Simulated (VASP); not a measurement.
A run of VASP 6.6.1:

INCAR

```
SYSTEM = Te
PREC = Accurate ; ENCUT = 520
EDIFF = 1E-7 ; ISMEAR = -1
SIGMA = 0.1 ; LREAL = .FALSE.
LASPH = .TRUE. ; NELM = 60
ALGO = Normal ; ISIF = 2
LWAVE = .FALSE. ; LCHARG = .TRUE.
GGA = RE ; LELF = .TRUE.
LVHAR = .TRUE. ; NBANDS = 13
```

File KPOINTS:

```
Automatic mesh
0
G
  10 10 8
  0 0 0
```

File POSCAR:

```
Te
1.0
    3.9396020436      0.0000000000      0.0000000000
   -1.9698010218      3.4117954506      0.0000000000
    0.0000000000      0.0000000000      4.2251966931
Te
2
Direct
    0.3333333333      0.6666666667      0.2500000000
    0.6666666667      0.3333333333      0.7500000000
```

Potentials or basis: VASP PAW PBE potentials, release 64 (Te).

Command:

```sh
$ cat potpaw_PBE.64/Te/POTCAR > POTCAR
$ mpirun -np 1 vasp_std > vasp.out
```

Hardware: 1 thread of Intel(R) Xeon(R) 6975P-C (Granite Rapids), with other jobs on the host.

Q: Estimate the wall time of this run.

A: Wall time 17 s on 1 thread of Intel(R) Xeon(R) 6975P-C (Granite Rapids), on a shared host, peak memory 0.19 GiB. Counts: scf iterations 10, k points 70.
